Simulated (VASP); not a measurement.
# ScSb3S (P4mm) in VASP: further runs, part 2 of 2

VASP 6.6.1.

### Step 5. Single point, PBE, collinear spin

This run uses another cell than the first one, of 32.14 Å³/atom.

Input file INCAR:

```
SYSTEM = ScSb3S
PREC     = Accurate       ! precision mode
ENCUT    = 520            ! plane-wave cutoff, eV
EDIFF    = 1E-7           ! SCF threshold, eV
ISMEAR   = 0              ! smearing method
SIGMA    = 0.1            ! smearing width, eV
LREAL    = .False.        ! projectors in reciprocal space
LASPH    = .True.         ! aspherical terms in the spheres
NELM     = 150            ! most SCF steps
ALGO     = Normal         ! electronic algorithm
ISIF     = 2              ! what is computed and relaxed
LWAVE    = .False.        ! write WAVECAR
LCHARG   = .False.        ! write CHGCAR
ISPIN    = 2              ! spin polarisation
MAGMOM   = 1 0 0 0 0      ! initial moments
LORBIT   = 11             ! projections on sites
LMAXMIX  = 4              ! l up to which the mixer works
GGA      = PE             ! functional
NBANDS   = 28             ! bands
```

Input file KPOINTS:

```
regular mesh
0
Gamma
  4 4 2
  0 0 0
```

Input file POSCAR:

```
ScSb3S
1.0
    4.5539425266      0.0000000000      0.0000000000
    0.0000000000      4.5539425266      0.0000000000
    0.0000000000      0.0000000000      7.7484226073
Sc Sb S
1 3 1
Direct
    0.0000000000      0.0000000000      0.1829052923
    0.5000000000      0.5000000000      0.1016016152
    0.0000000000      0.5000000000      0.4282793382
    0.5000000000      0.0000000000      0.4282793382
    0.5000000000      0.5000000000      0.6268344162
```

Potentials or basis: VASP PAW PBE potentials, release 64 (Sc_sv, Sb, S).

Started as:

```bash
$ cat potpaw_PBE.64/Sc_sv/POTCAR potpaw_PBE.64/Sb/POTCAR potpaw_PBE.64/S/POTCAR > POTCAR
$ mpirun -np 1 vasp_std > vasp.out
```

OUTCAR:

```text
SYSTEM = ScSb3S
   PREC = Accurate
   ENCUT = 520
   EDIFF = 1E-7
   ISMEAR = 0
   LREAL = .False.
   LASPH = .True.
   NELM = 150
   ISIF = 2
   ISPIN = 2
   LORBIT = 11
   GGA = PE

 ion  position               nearest neighbor table
   1  0.000  0.000  0.183-   3 2.97   4 2.97   3 2.97   4 2.97   2 3.28   2 3.28   2 3.28   2 3.28

   2  0.500  0.500  0.102-   1 3.28   1 3.28   1 3.28   1 3.28   4 3.40   4 3.40   3 3.40   3 3.40

   3  0.000  0.500  0.428-   5 2.75   5 2.75   1 2.97   1 2.97   4 3.22   4 3.22   4 3.22   4 3.22
                             2 3.40   2 3.40
   4  0.500  0.000  0.428-   5 2.75   5 2.75   1 2.97   1 2.97   3 3.22   3 3.22   3 3.22   3 3.22
                             2 3.40   2 3.40
   5  0.500  0.500  0.627-   3 2.75   4 2.75   4 2.75   3 2.75

  LATTYP: Found a simple tetragonal cell.
 ALAT       =     4.5539425266
 C/A-ratio  =     1.7014757130
[... 948 lines left out ...]

  FORCE on cell =-STRESS in cart. coord.  units (eV):
  Direction    XX          YY          ZZ          XY          YZ          ZX
  --------------------------------------------------------------------------------------
  -------------------------------------------------------------------------------------
  Total       -0.0227985     -0.0227985      0.1165062      0.0000000      0.0000000      0.0000000
  in kB       -0.2273148     -0.2273148      1.1616394      0.0000000      0.0000000      0.0000000
  external PRESSURE =       0.2356700 kB  Pullay stress =       0.0000000 kB

 VOLUME and BASIS-vectors are now :
 -----------------------------------------------------------------------------
  energy-cutoff  :      520.00
  volume of cell :      160.69
      direct lattice vectors                 reciprocal lattice vectors
     4.553942527  0.000000000  0.000000000     0.219589947  0.000000000  0.000000000
     0.000000000  4.553942527  0.000000000     0.000000000  0.219589947  0.000000000
     0.000000000  0.000000000  7.748422607     0.000000000  0.000000000  0.129058526

 POSITION                                       TOTAL-FORCE (eV/Angst)
 -----------------------------------------------------------------------------------
      0.00000      0.00000      1.41723        -0.000000      0.000000     -0.027989
      2.27697      2.27697      0.78725         0.000000      0.000000      0.086754
      0.00000      2.27697      3.31849         0.000000      0.000000      0.054374
      2.27697      0.00000      3.31849         0.000000      0.000000      0.054374
      2.27697      2.27697      4.85698         0.000000     -0.000000     -0.167513
 -----------------------------------------------------------------------------------
    total drift:                               -0.000000      0.000000      0.000711

  FREE ENERGIE OF THE ION-ELECTRON SYSTEM (eV)
  ---------------------------------------------------
  free  energy   TOTEN  =       -23.3851032652 eV

  energy  without entropy=      -23.3791285029  energy(sigma->0) =      -23.38211588

 total charge

# of ion       s       p       d       tot
------------------------------------------
    1        2.162   6.076   1.098   9.335
    2        1.180   1.195   0.014   2.388
    3        1.246   1.081   0.057   2.384
    4        1.246   1.081   0.057   2.384
    5        1.381   2.253   0.000   3.634
--------------------------------------------------
tot          7.214  11.686   1.226  20.126

 magnetization (x)

# of ion       s       p       d       tot
------------------------------------------
    1       -0.000  -0.000  -0.000  -0.000
    2        0.000   0.000  -0.000   0.000
    3        0.000   0.000   0.000   0.000
    4        0.000   0.000   0.000   0.000
    5        0.000   0.000   0.000   0.000
--------------------------------------------------
tot          0.000   0.000  -0.000  -0.000
```

OSZICAR:

```text
N       E                     dE             d eps       ncg     rms          rms(c)
DAV:   1     0.257447187397E+03    0.25745E+03   -0.12341E+04  1408   0.938E+02
DAV:   2     0.336146271667E+01   -0.25409E+03   -0.24106E+03  1360   0.272E+02
DAV:   3    -0.230607374770E+02   -0.26422E+02   -0.24540E+02  1936   0.795E+01
[... 11 lines left out ...]
DAV:  15    -0.233850984140E+02   -0.19357E-04   -0.18436E-05  1472   0.179E-02    0.413E-03
DAV:  16    -0.233851019905E+02   -0.35766E-05   -0.29051E-06  1488   0.828E-03    0.224E-03
DAV:  17    -0.233851028573E+02   -0.86681E-06   -0.52948E-07  1332   0.349E-03    0.124E-03
DAV:  18    -0.233851032176E+02   -0.36026E-06   -0.29396E-07  1252   0.231E-03    0.508E-04
DAV:  19    -0.233851032652E+02   -0.47621E-07   -0.41215E-08  1204   0.112E-03
   1 F= -.23385103E+02 E0= -.23382116E+02  d E =-.597476E-02  mag=    -0.0000
```

stdout:

```text
POSCAR found type information on POSCAR ScSbS
 POSCAR found :  3 types and       5 ions
 scaLAPACK will be used
 LDA part: xc-table for (Slater+PW92), standard interpolation
 POSCAR, INCAR and KPOINTS ok, starting setup
 FFT: planning ... GRIDC
 FFT: planning ... GRID_SOFT
 FFT: planning ... GRID
 WAVECAR not read
 entering main loop
```

Run time: 4.3 min. Hardware: 1 thread of Intel Xeon Platinum 8175M at 2.50GHz (Skylake/Cascade Lake), shared host; peak memory 0.36 GiB.

Results:

| Property | Result |
| --- | --- |
| Free energy | -23.3851 eV |
| Pressure | 0.0 GPa |
| Largest force | 0.168 eV/Å |
| Band gap on the k mesh | zero (filled and empty bands overlap) |
| Net moment | 0.00 μB per cell |
| Valence electrons inside the program's atomic spheres | Sc 9.34; Sb 2.39, 2.38 (each value once); S 3.63 |

Forces on the atoms (eV/Å):
```
Sc   0.000  0.000 -0.028
Sb   0.000  0.000  0.087
Sb   0.000  0.000  0.054
Sb   0.000  0.000  0.054
S    0.000  0.000 -0.168
```

Levels at points of the mesh, in eV from the Fermi level:
Spin up:
```
           k point  band 13  band 14  band 15  band 16  band 17  band 18  band 19  band 20
(0.00, 0.00, 0.00)    -1.64    -1.64    -1.24    -0.57    -0.57     0.65     0.90     1.62
(0.50, 0.00, 0.00)    -2.02    -1.95    -1.64    -1.37     1.02     1.21     1.48     1.51
(0.50, 0.50, 0.00)    -1.92    -1.92    -0.61     1.06     1.14     1.21     1.21     1.57
(0.00, 0.00, 0.50)    -1.74    -1.74    -1.27    -0.52    -0.52    -0.02     0.90     1.56
(0.50, 0.00, 0.50)    -2.02    -2.00    -1.74    -1.25     0.37     1.10     1.47     1.65
(0.50, 0.50, 0.50)    -1.88    -1.64    -1.64     1.00     1.03     1.03     1.14     1.54
```
Spin down:
```csv
k point,band 13,band 14,band 15,band 16,band 17,band 18,band 19,band 20
"(0.00, 0.00, 0.00)",-1.64,-1.64,-1.24,-0.57,-0.57,0.65,0.90,1.62
"(0.50, 0.00, 0.00)",-2.02,-1.95,-1.64,-1.37,1.02,1.21,1.48,1.51
"(0.50, 0.50, 0.00)",-1.92,-1.92,-0.61,1.06,1.14,1.21,1.21,1.57
"(0.00, 0.00, 0.50)",-1.74,-1.74,-1.27,-0.52,-0.52,-0.02,0.90,1.56
"(0.50, 0.00, 0.50)",-2.02,-2.00,-1.74,-1.25,0.37,1.10,1.47,1.65
"(0.50, 0.50, 0.50)",-1.88,-1.64,-1.64,1.00,1.03,1.03,1.14,1.54
```

Caveat: the k points lie up to 0.41 Å⁻¹ apart, too coarse for converged energies and pressures of a metal; spin-orbit coupling is left out, which moves the levels of the heavy elements; this functional lacks dispersion, which binds layers or chains, so the pressure and a relaxed spacing across them are unreliable.

### Step 6. Relaxation of cell and atoms, PBE

This run uses another cell than the first one, of 32.14 Å³/atom.

Input file INCAR:

```
ALGO = Normal ; EDIFF = 1E-7
EDIFFG = -0.01 ; ENCUT = 600
GGA = PE ; IBRION = 2
ISIF = 3 ; ISMEAR = 0
LASPH = True ; LCHARG = False
LREAL = False ; LWAVE = False
NELM = 60 ; NSW = 100
PREC = Accurate ; SIGMA = 0.1
```

Input file KPOINTS:

```
k-points
0
Gamma
  8 8 6
```

POSCAR is that of step 5.

Potentials or basis: VASP PAW PBE potentials, release 64 (Sc_sv, Sb, S).

Started as:

```bash
$ cat potpaw_PBE.64/Sc_sv/POTCAR potpaw_PBE.64/Sb/POTCAR potpaw_PBE.64/S/POTCAR > POTCAR
$ mpirun -np 1 vasp_std > vasp.out
```

OUTCAR:

```text
EDIFF = 1E-7
   EDIFFG = -0.01
   ENCUT = 600
   GGA = PE
   IBRION = 2
   ISIF = 3
   ISMEAR = 0
   LASPH = True
   LREAL = False
   NELM = 60
   NSW = 100
   PREC = Accurate

 ion  position               nearest neighbor table
   1  0.000  0.000  0.183-   3 2.97   4 2.97   3 2.97   4 2.97   2 3.28   2 3.28   2 3.28   2 3.28

   2  0.500  0.500  0.102-   1 3.28   1 3.28   1 3.28   1 3.28   4 3.40   4 3.40   3 3.40   3 3.40

   3  0.000  0.500  0.428-   5 2.75   5 2.75   1 2.97   1 2.97   4 3.22   4 3.22   4 3.22   4 3.22
                             2 3.40   2 3.40
   4  0.500  0.000  0.428-   5 2.75   5 2.75   1 2.97   1 2.97   3 3.22   3 3.22   3 3.22   3 3.22
                             2 3.40   2 3.40
   5  0.500  0.500  0.627-   3 2.75   4 2.75   4 2.75   3 2.75

  LATTYP: Found a simple tetragonal cell.
 ALAT       =     4.5539425266
 C/A-ratio  =     1.7014757130

  Lattice vectors:

 A1 = (   4.5539425266,   0.0000000000,   0.0000000000)
 A2 = (   0.0000000000,   4.5539425266,   0.0000000000)
 A3 = (   0.0000000000,   0.0000000000,   7.7484226073)

Analysis of symmetry for initial positions (statically):
=====================================================================
 Subroutine PRICEL returns:
 Original cell was already a primitive cell.

 Routine SETGRP: Setting up the symmetry group for a
 simple tetragonal supercell.

 Subroutine GETGRP returns: Found  8 space group operations
 (whereof  8 operations were pure point group operations)
 out of a pool of 16 trial point group operations.

The static configuration has the point symmetry C_4v.

Analysis of symmetry for dynamics (positions and initial velocities):
=====================================================================
 Subroutine PRICEL returns:
 Original cell was already a primitive cell.

 Routine SETGRP: Setting up the symmetry group for a
 simple tetragonal supercell.

 Subroutine GETGRP returns: Found  8 space group operations
 (whereof  8 operations were pure point group operations)
 out of a pool of 16 trial point group operations.

[... 146 lines left out ...]

 number of electron      32.0000003 magnetization

 Free energy of the ion-electron system (eV)
  ---------------------------------------------------
  ext. energy  EPLUGINS =         0.00000000
  ---------------------------------------------------
  free energy    TOTEN  =       -23.36693716 eV

  energy without entropy =      -23.35751334  energy(sigma->0) =      -23.36222525

------------------------ aborting loop because EDIFF is reached ----------------------------------------

  FORCE on cell =-STRESS in cart. coord.  units (eV):
  Direction    XX          YY          ZZ          XY          YZ          ZX
  --------------------------------------------------------------------------------------
  -------------------------------------------------------------------------------------
  Total        0.2587029      0.2587029     -0.3074092      0.0000000      0.0000000      0.0000000
  in kB        2.5794282      2.5794282     -3.0650600      0.0000000      0.0000000      0.0000000
  external PRESSURE =       0.6979321 kB  Pullay stress =       0.0000000 kB
[... 98 lines left out ...]
  FREE ENERGIE OF THE ION-ELECTRON SYSTEM (eV)
  ---------------------------------------------------
  free  energy   TOTEN  =       -23.3742356206 eV

  energy  without entropy=      -23.3661827749  energy(sigma->0) =      -23.37020920

[... ionic steps 4 to 7 ...]

--------------------------------------- Ionic step        8  -------------------------------------------

 number of electron      32.0000000 magnetization

------------------------ aborting loop because EDIFF is reached ----------------------------------------
[... 73 lines left out ...]
--------------------------------------- Ionic step       10  -------------------------------------------

 number of electron      32.0000001 magnetization

 Free energy of the ion-electron system (eV)
  ---------------------------------------------------
  ext. energy  EPLUGINS =         0.00000000
  ---------------------------------------------------
  free energy    TOTEN  =       -23.37442831 eV

  energy without entropy =      -23.36633614  energy(sigma->0) =      -23.37038223

 E-fermi :   4.7414     XC(G=0):  -8.4307

 val. band max:        4.6788990687   @ k =   0.3750   0.2500   0.0000
 cond. band min:       4.7729724005   @ k =   0.2500   0.1250   0.5000
 fundamental gap:      0.0940733318
 Fermi energy:         4.7414281623

 k-point     1 :       0.0000    0.0000    0.0000
  band No.  band energies     occupation
      1     -45.4329      2.00000
      2     -24.1554      2.00000
      3     -24.0441      2.00000
      4     -24.0441      2.00000
      5      -9.3539      2.00000
      6      -6.0220      2.00000
[... 541 lines left out ...]
     19       6.1040      0.00000
     20       6.1780      0.00000

 [... further k-points ...]
[... 5 lines left out ...]
  --------------------------------------------------------------------------------------
  -------------------------------------------------------------------------------------
  Total       -0.0025166     -0.0025166      0.0170223      0.0000000      0.0000000      0.0000000
  in kB       -0.0250394     -0.0250394      0.1693662      0.0000000      0.0000000      0.0000000
  external PRESSURE =       0.0397625 kB  Pullay stress =       0.0000000 kB
[... 20 lines left out ...]
  FREE ENERGIE OF THE ION-ELECTRON SYSTEM (eV)
  ---------------------------------------------------
  free  energy   TOTEN  =       -23.3744283100 eV

  energy  without entropy=      -23.3663361450  energy(sigma->0) =      -23.37038223

 reached required accuracy - stopping structural energy minimisation
```

OSZICAR:

```text
N       E                     dE             d eps       ncg     rms          rms(c)
DAV:   1     0.330169450951E+03    0.33017E+03   -0.13632E+04  2424   0.150E+03
DAV:   2     0.171569452276E+02   -0.31301E+03   -0.30737E+03  2584   0.396E+02
DAV:   3    -0.222114646541E+02   -0.39368E+02   -0.37312E+02  3820   0.124E+02
DAV:   4    -0.247656665062E+02   -0.25542E+01   -0.24901E+01  3504   0.319E+01
[... 91 lines left out ...]
DAV:   2    -0.233744329374E+02    0.11977E-05   -0.20991E-04  3600   0.132E-01    0.130E-02
DAV:   3    -0.233744300736E+02    0.28638E-05   -0.19285E-05  4028   0.393E-02    0.773E-03
DAV:   4    -0.233744285875E+02    0.14861E-05   -0.43647E-06  4272   0.211E-02    0.263E-03
DAV:   5    -0.233744283858E+02    0.20176E-06   -0.38488E-07  2892   0.480E-03    0.125E-03
DAV:   6    -0.233744283100E+02    0.75732E-07   -0.42083E-08  1736   0.185E-03
  10 F= -.23374428E+02 E0= -.23370382E+02  d E =-.207961E-04
```

CONTCAR:

```text
ScSb3S
   1.00000000000000
     4.5731341198255651    0.0000000000000000    0.0000000000000000
     0.0000000000000000    4.5731341198255651    0.0000000000000000
     0.0000000000000000    0.0000000000000000    7.6997195685995594
  Sc              Sb              S
     1     3     1
Direct
     0.0000000000000000    0.0000000000000000    0.1858054092609139
     0.5000000000000000    0.5000000000000000    0.1017924727649455
     1.0000000000000000    0.5000000000000000    0.4261384684494061
     0.5000000000000000    0.0000000000000000    0.4261384684494061
     0.5000000000000000    0.5000000000000000    0.6280251811753275

  0.00000000E+00  0.00000000E+00  0.00000000E+00
  0.00000000E+00  0.00000000E+00  0.00000000E+00
  0.00000000E+00  0.00000000E+00  0.00000000E+00
  0.00000000E+00  0.00000000E+00  0.00000000E+00
  0.00000000E+00  0.00000000E+00  0.00000000E+00
```

Wall time 32 min (1 thread of Intel Xeon Platinum 8175M at 2.50GHz (Skylake/Cascade Lake), shared host); peak memory 0.47 GiB.

What came out:

| Quantity | Value |
| --- | --- |
| Free energy | -23.3744 eV |
| Relaxed volume | 32.21 Å³/atom |
| Relaxed cell | a = 4.573 Å, b = 4.573 Å, c = 7.700 Å, α = 90.00°, β = 90.00°, γ = 90.00° |
| Space group after relaxing (to 0.1 Å) | P4mm (No. 99) |
| Energy gained by relaxing | 1.5 meV/atom |
| Ionic steps | 10 |
| Pressure after relaxing | 0.0 GPa |
| Largest force after relaxing | 0.009 eV/Å |
| Band gap on the k mesh | zero (bands 16 and 17 overlap by 1.67 eV) |

Forces in eV/Å, atoms in the order of the input:
```
Sc   0.000  0.000  0.009
Sb   0.000  0.000 -0.007
Sb   0.000  0.000  0.000
Sb   0.000  0.000  0.000
S    0.000  0.000 -0.003
```

The path:
| step | energy change (eV) | largest force (eV/Å) | pressure (GPa) | volume (Å³) |
| --- | --- | --- | --- | --- |
| 1 | 0.0000 | 0.2047 | 0.07 | 160.69 |
| 2 | -0.0054 | 0.1225 | -0.02 | 161.01 |
| 3 | -0.0073 | 0.0336 | -0.11 | 161.36 |
| 4 | -0.0073 | 0.0372 | -0.11 | 161.34 |
| 5 | -0.0074 | 0.0184 | 0.09 | 160.77 |
| 6 | -0.0075 | 0.0127 | 0.02 | 160.98 |
| 7 | -0.0075 | 0.0124 | 0.02 | 160.99 |
| 8 | -0.0074 | 0.0246 | -0.05 | 161.17 |
| 9 | -0.0075 | 0.0125 | 0.01 | 161.00 |
| 10 | -0.0075 | 0.0092 | 0.00 | 161.03 |

Final structure:
```cif
data_structure
_symmetry_space_group_name_H-M 'P 1'
_symmetry_Int_Tables_number 1
_cell_length_a 4.5731
_cell_length_b 4.5731
_cell_length_c 7.6997
_cell_angle_alpha 90.000
_cell_angle_beta 90.000
_cell_angle_gamma 90.000
_cell_volume 161.03
loop_
_atom_site_label
_atom_site_type_symbol
_atom_site_fract_x
_atom_site_fract_y
_atom_site_fract_z
_atom_site_occupancy
Sc1 Sc 0.00000 0.00000 0.18581 1
Sb1 Sb 0.50000 0.50000 0.10179 1
Sb2 Sb 0.00000 0.50000 0.42614 1
Sb3 Sb 0.50000 0.00000 0.42614 1
S1 S 0.50000 0.50000 0.62803 1
```

Caveat: spin-orbit coupling is left out, which moves the levels of the heavy elements; this functional lacks dispersion, which binds layers or chains, so the pressure and a relaxed spacing across them are unreliable.

### Step 7. Summary

```csv
task,spin,cell,k mesh,cutoff (eV),gap on the mesh (eV),pressure (GPa),largest force (eV/Å)
single point,off,"a = 4.633, b = 4.633, c = 5.863 Å, 5 atoms, atomic positions A",4 × 4 × 4,520,none,6.7,1.51
single point,off,"a = 4.554, b = 4.554, c = 7.748 Å, 5 atoms, atomic positions B",4 × 4 × 4,520,none,-0.1,0.04
single point,off,"a = 4.574, b = 4.574, c = 7.736 Å, 5 atoms, atomic positions C",8 × 8 × 6,520,none,0.0,0.03
single point,collinear,"a = 4.554, b = 4.554, c = 7.748 Å, 5 atoms, atomic positions B",4 × 4 × 2,520,none,0.0,0.17
relaxation of cell and atoms,off,"relaxed from a = 4.554, b = 4.554, c = 7.748 Å, 5 atoms, atomic positions B",8 × 8 × 6,600,none,0.0,0.01
```

Alike in all rows: level PBE; potentials or basis VASP PAW PBE potentials, release 64 (Sc_sv, Sb, S); smearing gaussian 0.1 eV.

Caveats: some runs use coarse meshes; spin-orbit coupling is left out, which moves the levels of the heavy elements; this functional lacks dispersion, which binds layers or chains, so the pressure and a relaxed spacing across them are unreliable (at least some runs); the cell stands under pressure (at least some runs); forces of over 1 eV/Å act on the atoms, so gaps and moduli don't describe the material at rest (at least some runs).

Total energies depend on the potentials used, so only differences within one code and one set of settings carry meaning.

The gap in the log of VASP goes by the Fermi energy; the results here count the filled bands.